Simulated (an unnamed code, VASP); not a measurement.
# Li3Ta2O in VASP and in the unnamed code

File INCAR:

```
SYSTEM = Li3Ta2O
PREC = Accurate ; ENCUT = 600
EDIFF = 1E-7 ; ISMEAR = 0
SIGMA = 0.1 ; LREAL = .False.
LASPH = .True. ; NELM = 100
ALGO = Normal ; ISIF = 3
LWAVE = .False. ; LCHARG = .False.
GGA = PE ; IBRION = 2
NSW = 90 ; EDIFFG = -0.04
```

KPOINTS

```
Automatic mesh
0
Gamma
  6 6 6
  0 0 0
```

File POSCAR:

```
Li3Ta2O
1.0
    2.5478056900      1.4709763000      3.3288596400
   -2.5478056900      1.4709763000      3.3288596400
    0.0000000000     -2.9419526000      3.3288596400
Li Ta O
3 2 1
Direct
    0.5000000000      0.5000000000      0.0000000000
    0.0000000000      0.5000000000      0.5000000000
    0.5000000000      0.0000000000      0.5000000000
    0.1807189400      0.1807189400      0.1807189400
    0.8192810600      0.8192810600      0.8192810600
    0.5000000000      0.5000000000      0.5000000000
```

Input for the unnamed code:

```yaml
crystal:
  lattice:
    - [2.54780569, 1.4709763, 3.32885964]
    - [-2.54780569, 1.4709763, 3.32885964]
    - [0.0, -2.9419526, 3.32885964]
  atoms:
    - { symbol: Li, position: [0.5, 0.5, 0.0] }
    - { symbol: Li, position: [0.0, 0.5, 0.5] }
    - { symbol: Li, position: [0.5, 0.0, 0.5] }
    - { symbol: Ta, position: [0.18071894, 0.18071894, 0.18071894] }
    - { symbol: Ta, position: [0.81928106, 0.81928106, 0.81928106] }
    - { symbol: O, position: [0.5, 0.5, 0.5] }
basis:
  ecutwfc: 420
kpoints:
  mp_grid: { grid: [6, 6, 6] }
hamiltonian:
  xc: pbe
scf:
  occupations: { method: gaussian, width: 0.1 }
  lower_state_search: "off"
output:
  forces: true
  stress: true
  eigenvalues: true
relax:
  adjacent_minimum: "off"
  f_tol: 0.04
  max_steps: 70
  cell: { stress_tol: 0.4 }
```

Alike in both runs: task relaxation of cell and atoms; functional PBE; k mesh 6 × 6 × 6; occupations gaussian, width 0.1 eV; no spin polarisation.

|  | VASP | unnamed code |
| --- | --- | --- |
| version | VASP 6.6.1 | unnamed code |
| potentials or method | VASP PAW PBE potentials, release 64 (Li_sv, Ta_pv, O) | scalar-relativistic, plane waves, PAW |
| plane-wave cutoff (eV) | 600 | 420 |
| valence electrons in the cell | 37 | 41 |

|  | VASP | unnamed code | unnamed code less VASP |
| --- | --- | --- | --- |
| gap on the k mesh at the Fermi level, each at its own relaxed structure (eV) | none | none | - |
| relaxed volume (Å³/atom) | 12.74 | 12.79 | +0.048 |
| relaxed length of the cell vector where the two differ most in proportion (Å) | 4.625 | 4.630 | +0.0043 |

A gap of «none» marks a metal or a gap that the smearing closes. VASP's potentials hold 37 valence electrons a cell and the unnamed code's 41, so a difference there can come from the potentials and not from the codes.

Spin-orbit coupling is off throughout. Noted on VASP's run: the cutoff is under 1.25 times that of the potentials, so the pressure is a little rough.

Time and hardware:

- unnamed code: 69 s of wall time on 1 thread of an Arm Neoverse N1, started by `dft run input.yaml --threads 1 --pin off --max-ram 2560MiB --backend cpu --events-out ev --progress --plain --runs-dir out`.

Each time is that of a single run on a host shared with other jobs, which can slow it. The unnamed code's time covers its whole relaxation, of 10 steps. The unnamed code was a development build. These times show the scale of the cost.
